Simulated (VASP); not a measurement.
# RbBr in VASP: further runs, part 2 of 2

VASP 6.6.1. Earlier steps stand in the parts before.

## 4. Electric field gradients, PBEsol (equal xy, yz and zx shear strains of -2 %)

The input, INCAR:

```
PREC = Accurate
ENCUT = 520
EDIFF = 1E-8
ISMEAR = -1
SIGMA = 0.03
LREAL = False
LASPH = True
NELM = 60
ALGO = Normal
ISIF = 2
LWAVE = False
LCHARG = False
GGA = PS
LEFG = True
NBANDS = 15
```

The input, KPOINTS:

```
regular mesh
0
Gamma
  7 7 7
```

The input, POSCAR:

```
RbBr
1.0
   -0.0685500000      3.3932250000      3.3932250000
    3.3932250000     -0.0685500000      3.3932250000
    3.3932250000      3.3932250000     -0.0685500000
Rb Br
1 1
Direct
    0.0000000000      0.0000000000      0.0000000000
    0.5000000000      0.5000000000      0.5000000000
```

Potentials or basis: VASP PAW PBE potentials, release 64 (Rb_sv, Br).

Command:

```
$ cat potpaw_PBE.64/Rb_sv/POTCAR potpaw_PBE.64/Br/POTCAR > POTCAR
$ mpirun -np 1 vasp_std > vasp.out
```

OUTCAR:

```text
PREC = Accurate
   ENCUT = 520
   EDIFF = 1E-8
   ISMEAR = -1
   LREAL = False
   LASPH = True
   NELM = 60
   ISIF = 2
   GGA = PS

 ion  position               nearest neighbor table
   1  0.000  0.000  0.000-   2 3.43   2 3.43   2 3.43   2 3.43   2 3.43   2 3.43
   2  0.500  0.500  0.500-   1 3.43   1 3.43   1 3.43   1 3.43   1 3.43   1 3.43

  LATTYP: Found a trigonal (rhomboedric) cell.
 ALAT       =     4.7992344081
 COS(alpha) =     0.4797000918

  Lattice vectors:

 A1 = (  -0.0685500000,   3.3932250000,   3.3932250000)
 A2 = (   3.3932250000,  -0.0685500000,   3.3932250000)
 A3 = (   3.3932250000,   3.3932250000,  -0.0685500000)

Analysis of symmetry for initial positions (statically):
=====================================================================
 Subroutine PRICEL returns:
 Original cell was already a primitive cell.

 Routine SETGRP: Setting up the symmetry group for a
 trigonal (rhombohedral) supercell.

 Subroutine GETGRP returns: Found 12 space group operations
 (whereof 12 operations were pure point group operations)
 out of a pool of 12 trial point group operations.

The static configuration has the point symmetry D_3d.

Analysis of symmetry for dynamics (positions and initial velocities):
=====================================================================
 Subroutine PRICEL returns:
 Original cell was already a primitive cell.

 Routine SETGRP: Setting up the symmetry group for a
 trigonal (rhombohedral) supercell.

 Subroutine GETGRP returns: Found 12 space group operations
 (whereof 12 operations were pure point group operations)
 out of a pool of 12 trial point group operations.

The dynamic configuration has the point symmetry D_3d.

 Subroutine INISYM returns: Found 12 space group operations
 (whereof 12 operations are pure point group operations),
 and found     1 'primitive' translations

----------------------------------------------------------------------------------------

                                     Primitive cell

  volume of cell :      80.5065

  direct lattice vectors                    reciprocal lattice vectors
    -0.068550000  3.393225000  3.393225000    -0.142960753  0.145908397  0.145908397
     3.393225000 -0.068550000  3.393225000     0.145908397 -0.142960753  0.145908397
     3.393225000  3.393225000 -0.068550000     0.145908397  0.145908397 -0.142960753

  length of vectors
     4.799234408  4.799234408  4.799234408     0.251030471  0.251030471  0.251030471

  position of ions in fractional coordinates (direct lattice)
     0.000000000  0.000000000  0.000000000
     0.500000000  0.500000000  0.500000000

  ion indices of the primitive-cell ions
   primitive index   ion index
                 1           1
                 2           2

----------------------------------------------------------------------------------------

 KPOINTS: regular mesh

Automatic generation of k-mesh.
[... 76 lines left out ...]
   PSTRESS=    0.0 pullay stress
   NELECT =      16.0000    total number of electrons
   NUPDOWN=      -1.0000    fix difference up-down
   EMIN   =  10.00;   EMAX   =-10.00  energy-range for DOS
   EFERMI =   0.00;   METHOD = LEGACY
   ISMEAR =    -1;   SIGMA  =   0.03  broadening in eV -4-tet -1-fermi 0-gaus
   EFERMI_NEDOS =   21; number of points for ismear=-14 and -15
   IALGO  =     38    algorithm
   IMIX   =      4    mixing-type and parameters
     AMIX     =   0.40;   BMIX     =  1.00
     AMIX_MAG =   1.60;   BMIX_MAG =  1.00
  volume/ion in A,a.u.               =      40.25       271.64
  Fermi-wavevector in a.u.,A,eV,Ry     =   0.955369  1.805385 12.418441  0.912730
  Thomas-Fermi vector in A             =   2.084200
   LORBIT       =      0    0 simple, 1 ext, 2 COOP (PROOUT), +10 PAW based schemes
   GGA     = PS    functional components
   LHFCALC =     F    Hartree Fock is set to
   AEXX    =    0.0000 exact exchange contribution
   IVDW    =     0    specifies the selected vdW correction
   LEPSILON=     F    determine dielectric tensor
   LRPA    =     F    only Hartree local field effects (RPA)
 non-spin polarized calculation
  energy-cutoff  :      520.00
  volume of cell :       80.51
 maximum number of plane-waves:      2184
   NGX = 17   NGY = 17   NGZ = 17

 number of electron      15.9999999 magnetization

 Free energy of the ion-electron system (eV)
  ---------------------------------------------------
  ext. energy  EPLUGINS =         0.00000000
  ---------------------------------------------------
  free energy    TOTEN  =        -6.35423683 eV

  energy without entropy =       -6.35423683  energy(sigma->0) =       -6.35423683

 E-fermi :  -1.1336     XC(G=0):  -7.4051

 val. band max:       -1.8126829455   @ k =   0.0000   0.0000   0.0000
 cond. band min:       2.3641538064   @ k =   0.0000   0.0000   0.0000
 fundamental gap:      4.1768367519
 Fermi energy:        -1.1335870218

 k-point     1 :       0.0000    0.0000    0.0000
  band No.  band energies     occupation
      1     -26.2033      2.00000
      2     -14.0374      2.00000
      3     -10.2911      2.00000
      4     -10.2911      2.00000
      5     -10.2893      2.00000
      6      -1.8589      2.00000
      7      -1.8589      2.00000
      8      -1.8127      2.00000
      9       2.3642      0.00000
     10       5.2744      0.00000
     11       5.2744      0.00000
     12       5.5235      0.00000
     13       6.2506      0.00000
     14       6.2506      0.00000
[... 401 lines left out ...]
      2     -14.0412      2.00000
      3     -10.3543      2.00000
      4     -10.3154      2.00000
      5     -10.2925      2.00000
      6      -2.5673      2.00000
      7      -2.1466      2.00000
      8      -2.0265      2.00000
      9       4.4705      0.00000
     10       4.5882      0.00000
     11       6.9747      0.00000
     12       7.0697      0.00000
     13       7.4960      0.00000
     14       7.8992      0.00000
     15       9.2829      0.00000

 [... further k-points ...]
[... 5 lines left out ...]
  --------------------------------------------------------------------------------------
  -------------------------------------------------------------------------------------
  Total       -0.0152653     -0.0152653     -0.0152653      0.0378776      0.0378776      0.0378776
  in kB       -0.3037979     -0.3037979     -0.3037979      0.7538098      0.7538098      0.7538098
  external PRESSURE =      -0.3037979 kB  Pullay stress =       0.0000000 kB

 VOLUME and BASIS-vectors are now :
 -----------------------------------------------------------------------------
  energy-cutoff  :      520.00
  volume of cell :       80.51
      direct lattice vectors                 reciprocal lattice vectors
    -0.068550000  3.393225000  3.393225000    -0.142960753  0.145908397  0.145908397
     3.393225000 -0.068550000  3.393225000     0.145908397 -0.142960753  0.145908397
     3.393225000  3.393225000 -0.068550000     0.145908397  0.145908397 -0.142960753

 POSITION                                       TOTAL-FORCE (eV/Angst)
 -----------------------------------------------------------------------------------
      0.00000      0.00000      0.00000        -0.000000      0.000000      0.000000
      3.35895      3.35895      3.35895         0.000000     -0.000000     -0.000000
 -----------------------------------------------------------------------------------
    total drift:                                0.000000      0.000000      0.000000

  FREE ENERGIE OF THE ION-ELECTRON SYSTEM (eV)
  ---------------------------------------------------
  free  energy   TOTEN  =        -6.3542368280 eV

  energy  without entropy=       -6.3542368280  energy(sigma->0) =       -6.35423683

 Electric field gradients (V/A^2)
---------------------------------------------------------------------
 ion       V_xx      V_yy      V_zz      V_xy      V_xz      V_yz
---------------------------------------------------------------------
   1       0.000    -0.000     0.000     1.814     1.814     1.814
   2       0.000     0.000    -0.000    -2.363    -2.363    -2.363
---------------------------------------------------------------------

 Electric field gradients after diagonalization (V/A^2)
 (convention: |V_zz| > |V_xx| > |V_yy|)
----------------------------------------------------------------------
 ion       V_xx      V_yy      V_zz     asymmetry (V_yy - V_xx)/ V_zz
----------------------------------------------------------------------
   1      -1.814    -1.814     3.627       0.000
   2       2.363     2.363    -4.725       0.000
----------------------------------------------------------------------

           NMR quadrupolar parameters

 Cq : quadrupolar parameter    Cq=e*Q*V_zz/h
 eta: asymmetry parameters     (V_yy - V_xx)/ V_zz
 Q  : nuclear electric quadrupole moment in mb (millibarn)
----------------------------------------------------------------------
 ion       Cq(MHz)       eta       Q (mb)
----------------------------------------------------------------------
   1       0.009       0.000       1.000
   2      -0.011       0.000       1.000
----------------------------------------------------------------------
```

OSZICAR:

```text
N       E                     dE             d eps       ncg     rms          rms(c)
DAV:   1     0.821785016347E+02    0.82179E+02   -0.66427E+03  1320   0.916E+02
DAV:   2    -0.602625085873E+00   -0.82781E+02   -0.75841E+02  1870   0.162E+02
DAV:   3    -0.639683462411E+01   -0.57942E+01   -0.57633E+01  1769   0.438E+01
DAV:   4    -0.655859156033E+01   -0.16176E+00   -0.16173E+00  1901   0.681E+00
DAV:   5    -0.655957137861E+01   -0.97982E-03   -0.97981E-03  1832   0.545E-01    0.277E+00
DAV:   6    -0.636059721610E+01    0.19897E+00   -0.23607E-01  1663   0.227E+00    0.181E+00
DAV:   7    -0.634382620419E+01    0.16771E-01   -0.10212E-01  1761   0.159E+00    0.921E-01
DAV:   8    -0.635356749096E+01   -0.97413E-02   -0.12140E-02  1442   0.636E-01    0.105E-01
DAV:   9    -0.635385452256E+01   -0.28703E-03   -0.52374E-04  1846   0.116E-01    0.598E-02
DAV:  10    -0.635422741436E+01   -0.37289E-03   -0.49077E-04  1411   0.116E-01    0.214E-02
DAV:  11    -0.635423048656E+01   -0.30722E-05   -0.23154E-05  1855   0.249E-02    0.771E-03
DAV:  12    -0.635423661032E+01   -0.61238E-05   -0.93100E-06  1425   0.166E-02    0.150E-03
DAV:  13    -0.635423682283E+01   -0.21251E-06   -0.34917E-07  1880   0.328E-03    0.218E-03
DAV:  14    -0.635423682437E+01   -0.15427E-08   -0.17361E-07  1446   0.215E-03    0.103E-03
DAV:  15    -0.635423682797E+01   -0.35934E-08   -0.14705E-08  1705   0.631E-04
   1 F= -.63542368E+01 E0= -.63542368E+01  d E =-.251771E-11
```

It took 56 s on 1 thread of Intel Xeon Platinum 8259CL at 2.50GHz (Skylake/Cascade Lake), shared host; peak memory 0.23 GiB.

What came out:

- Free energy: -6.3542 eV
- Pressure: 0.0 GPa
- Band gap on the k mesh: 4.18 eV
- Largest electric field gradient by atom: Rb +3.6; Br -4.7 V/Å²

Electric field gradients, principal values (V/Å²):
```csv
atom,least,middle,greatest (by size)
1 Rb,-1.814,-1.814,3.627
2 Br,2.363,2.363,-4.725
```

Caveat: the cell differs from its parent crystal (equal xy, yz and zx shear strains of -2 %); without QUAD_EFG the Cq values of the log hold for a quadrupole moment of 1 mb, not for the nuclei; the PAW data sets were made with another functional, which shifts forces and pressure a little.

## 5. Electric field gradients, PBEsol (equal xy, yz and zx shear strains of -1 %)

The input, INCAR:

```
SYSTEM = RbBr
ALGO = Normal ; EDIFF = 1E-8
ENCUT = 520 ; GGA = PS
ISIF = 2 ; ISMEAR = -1
LASPH = .TRUE. ; LCHARG = .FALSE.
LEFG = .TRUE. ; LREAL = .FALSE.
LWAVE = .FALSE. ; NBANDS = 15
NELM = 100 ; PREC = Accurate
SIGMA = 0.03
```

The input, KPOINTS:

```
k-points
0
G
  7 7 7
  0 0 0
```

The input, POSCAR:

```
RbBr
1.0
   -0.0342750000      3.4103625000      3.4103625000
    3.4103625000     -0.0342750000      3.4103625000
    3.4103625000      3.4103625000     -0.0342750000
Rb Br
1 1
Direct
    0.0000000000      0.0000000000      0.0000000000
    0.5000000000      0.5000000000      0.5000000000
```

Potentials or basis: VASP PAW PBE potentials, release 64 (Rb_sv, Br).

Command:

```
$ cat potpaw_PBE.64/Rb_sv/POTCAR potpaw_PBE.64/Br/POTCAR > POTCAR
$ mpirun -np 1 vasp_std > vasp.out
```

OUTCAR:

```text
SYSTEM = RbBr
   EDIFF = 1E-8
   ENCUT = 520
   GGA = PS
   ISIF = 2
   ISMEAR = -1
   LASPH = .TRUE.
   LREAL = .FALSE.
   NELM = 100
   PREC = Accurate

 ion  position               nearest neighbor table
   1  0.000  0.000  0.000-   2 3.43   2 3.43   2 3.43   2 3.43   2 3.43   2 3.43
   2  0.500  0.500  0.500-   1 3.43   1 3.43   1 3.43   1 3.43   1 3.43   1 3.43

  LATTYP: Found a trigonal (rhomboedric) cell.
 ALAT       =     4.8231026879
 COS(alpha) =     0.4899250057

  Lattice vectors:

 A1 = (  -0.0342750000,   3.4103625000,   3.4103625000)
 A2 = (   3.4103625000,  -0.0342750000,   3.4103625000)
 A3 = (   3.4103625000,   3.4103625000,  -0.0342750000)

Analysis of symmetry for initial positions (statically):
=====================================================================
 Subroutine PRICEL returns:
 Original cell was already a primitive cell.

 Routine SETGRP: Setting up the symmetry group for a
[... 622 lines left out ...]
      direct lattice vectors                 reciprocal lattice vectors
    -0.034275000  3.410362500  3.410362500    -0.144420058  0.145886251  0.145886251
     3.410362500 -0.034275000  3.410362500     0.145886251 -0.144420058  0.145886251
     3.410362500  3.410362500 -0.034275000     0.145886251  0.145886251 -0.144420058

 POSITION                                       TOTAL-FORCE (eV/Angst)
 -----------------------------------------------------------------------------------
      0.00000      0.00000      0.00000        -0.000000     -0.000000     -0.000000
      3.39323      3.39323      3.39323         0.000000      0.000000      0.000000
 -----------------------------------------------------------------------------------
    total drift:                                0.000000      0.000000      0.000000

  FREE ENERGIE OF THE ION-ELECTRON SYSTEM (eV)
  ---------------------------------------------------
  free  energy   TOTEN  =        -6.3550959726 eV

  energy  without entropy=       -6.3550959726  energy(sigma->0) =       -6.35509597

 Electric field gradients (V/A^2)
---------------------------------------------------------------------
 ion       V_xx      V_yy      V_zz      V_xy      V_xz      V_yz
---------------------------------------------------------------------
   1       0.000     0.000     0.000     0.916     0.916     0.916
   2      -0.000     0.000    -0.000    -1.208    -1.208    -1.208
---------------------------------------------------------------------

 Electric field gradients after diagonalization (V/A^2)
 (convention: |V_zz| > |V_xx| > |V_yy|)
----------------------------------------------------------------------
 ion       V_xx      V_yy      V_zz     asymmetry (V_yy - V_xx)/ V_zz
----------------------------------------------------------------------
   1      -0.916    -0.916     1.832       0.000
   2       1.208     1.208    -2.416       0.000
----------------------------------------------------------------------

           NMR quadrupolar parameters

 Cq : quadrupolar parameter    Cq=e*Q*V_zz/h
 eta: asymmetry parameters     (V_yy - V_xx)/ V_zz
 Q  : nuclear electric quadrupole moment in mb (millibarn)
----------------------------------------------------------------------
 ion       Cq(MHz)       eta       Q (mb)
----------------------------------------------------------------------
   1       0.004       0.000       1.000
   2      -0.006       0.000       1.000
----------------------------------------------------------------------
```

OSZICAR:

```text
N       E                     dE             d eps       ncg     rms          rms(c)
DAV:   1     0.823746171601E+02    0.82375E+02   -0.65987E+03  1320   0.910E+02
DAV:   2    -0.655590001522E+00   -0.83030E+02   -0.76208E+02  1833   0.161E+02
DAV:   3    -0.640374291198E+01   -0.57482E+01   -0.57208E+01  1777   0.441E+01
DAV:   4    -0.655880027729E+01   -0.15506E+00   -0.15502E+00  1920   0.679E+00
DAV:   5    -0.656019047244E+01   -0.13902E-02   -0.13902E-02  1849   0.567E-01    0.277E+00
DAV:   6    -0.636133432506E+01    0.19886E+00   -0.23650E-01  1684   0.227E+00    0.181E+00
DAV:   7    -0.634468504741E+01    0.16649E-01   -0.10281E-01  1747   0.159E+00    0.922E-01
DAV:   8    -0.635443816342E+01   -0.97531E-02   -0.12019E-02  1457   0.636E-01    0.107E-01
DAV:   9    -0.635470910934E+01   -0.27095E-03   -0.52803E-04  1839   0.116E-01    0.599E-02
DAV:  10    -0.635508647220E+01   -0.37736E-03   -0.49724E-04  1439   0.116E-01    0.205E-02
DAV:  11    -0.635508961170E+01   -0.31395E-05   -0.23269E-05  1839   0.248E-02    0.742E-03
DAV:  12    -0.635509575084E+01   -0.61391E-05   -0.90787E-06  1460   0.166E-02    0.161E-03
DAV:  13    -0.635509597648E+01   -0.22565E-06   -0.39702E-07  1836   0.338E-03    0.217E-03
DAV:  14    -0.635509596908E+01    0.73999E-08   -0.18400E-07  1509   0.218E-03    0.996E-04
DAV:  15    -0.635509597262E+01   -0.35393E-08   -0.15205E-08  1649   0.659E-04
   1 F= -.63550960E+01 E0= -.63550960E+01  d E =-.713435E-11
```

Run time: 66 s. Hardware: 1 thread of Intel Xeon Platinum 8259CL at 2.50GHz (Skylake/Cascade Lake), shared host; peak memory 0.22 GiB.

Results:

```yaml
Free_energy: -6.3551 eV
Pressure: 0.0 GPa
Band_gap_on_the_k_mesh: 4.19 eV
Largest_electric_field_gradient_by_atom: Rb +1.8; Br -2.4 V/Å²
```

Levels at points of the mesh, in eV from the valence-band top:
```
           k point  band 6  band 7  band 8  band 9  band 10  band 11
(0.00, 0.00, 0.00)   -0.02   -0.02    0.00    4.19     7.14     7.14
```

Electric field gradients, principal values (V/Å²):
| atom | least | middle | greatest (by size) |
| --- | --- | --- | --- |
| 1 Rb | -0.916 | -0.916 | 1.832 |
| 2 Br | 1.208 | 1.208 | -2.416 |

Caveat: the cell differs from its parent crystal (equal xy, yz and zx shear strains of -1 %); without QUAD_EFG the Cq values of the log hold for a quadrupole moment of 1 mb, not for the nuclei; the PAW data sets were made with another functional, which shifts forces and pressure a little. A k mesh can miss the band edges.

## 6. The runs side by side

| cell | gap on the mesh (eV) | pressure (GPa) |
| --- | --- | --- |
| a = 4.896, b = 4.896, c = 4.944 Å, angles 59.7, 59.7, 60.7°, 2 atoms | 4.11 | -0.5 |
| a = 4.799 Å, angles 61.3°, 2 atoms | 4.18 | 0.0 |
| a = 4.823 Å, angles 60.7°, 2 atoms | 4.19 | 0.0 |

Alike in all rows: task electric field gradients; level PBEsol; potentials or basis VASP PAW PBE potentials, release 64 (Rb_sv, Br); no spin polarisation; k mesh 7 × 7 × 7; cutoff (eV) 520; smearing fermi-dirac 0.03 eV.

Caveats: the PAW data sets were made with another functional, which shifts forces and pressure a little.

Total energies depend on the potentials used, so only differences within one code and one set of settings carry meaning.
